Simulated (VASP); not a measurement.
# Ti2H3: single point with PBE

The system is Ti2H3.

```
Ti H
1.0
     3.81373    0.00000    0.00000
     0.00000    3.81373    0.00000
     0.00000    0.00000    3.47580
Ti H
2 3
Direct
  0.00000 0.50000 0.50000
  0.50000 0.00000 0.50000
  0.00000 0.00000 0.29302
  0.00000 0.00000 0.70698
  0.00000 0.00000 0.00000
```

The cell was generated, and may not be a known phase.

```yaml
Program: VASP 6.6.1
Task: single point
Functional: PBE
Potentials_or_basis: VASP PAW PBE potentials, release 64 (Ti_sv, H)
Cutoff: 500 eV
k_mesh: 6 × 6 × 4
Occupations: gaussian, width 0.1 eV
Spin: no spin polarisation
Dipole_correction: no
Further_INCAR_settings: ALGO = Normal; EDIFF = 1e-06; NBANDS = 22
```

* Pressure: -0.3 GPa
* Largest force: 0.005 eV/Å
* Band gap on the k mesh: zero (an odd number of electrons rules out a gap without spin polarisation)

Forces in eV/Å, atoms in the order of the input:
```
Ti   0.000  0.000  0.000
Ti   0.000  0.000  0.000
H    0.000  0.000 -0.005
H    0.000  0.000  0.005
H    0.000  0.000  0.000
```

Levels at points of the mesh, in eV from the Fermi level:
| k point | band 9 | band 10 | band 11 | band 12 | band 13 | band 14 | band 15 | band 16 | band 17 | band 18 |
| --- | --- | --- | --- | --- | --- | --- | --- | --- | --- | --- |
| (0.00, 0.00, 0.00) | -12.19 | -3.60 | -2.10 | -1.35 | -0.83 | 0.41 | 0.41 | 0.74 | 2.21 | 2.45 |
| (0.50, 0.00, 0.00) | -11.45 | -2.94 | -2.44 | -1.35 | -0.15 | 0.10 | 0.43 | 0.90 | 1.11 | 1.11 |
| (0.50, 0.50, 0.00) | -10.75 | -3.45 | -2.22 | -2.22 | -0.39 | -0.39 | 0.08 | 0.12 | 1.50 | 1.50 |
| (0.00, 0.00, 0.50) | -9.23 | -9.13 | -2.19 | -1.22 | -0.93 | -0.93 | 1.89 | 1.95 | 2.08 | 2.08 |
| (0.50, 0.00, 0.50) | -9.37 | -8.01 | -1.54 | -0.58 | 0.05 | 0.49 | 0.68 | 0.84 | 1.05 | 1.82 |
| (0.50, 0.50, 0.50) | -9.57 | -6.81 | -1.78 | -1.28 | -1.28 | 1.58 | 1.58 | 2.06 | 2.13 | 2.13 |

It took 39 s on 1 thread of Intel Xeon 8481C (shared host), peak memory 0.17 GiB.

Caveat: the k points lie up to 0.45 Å⁻¹ apart, too coarse for converged energies and pressures of a metal; an odd number of electrons without spin polarisation forces a metal; a magnetic or distorted state may lie lower.
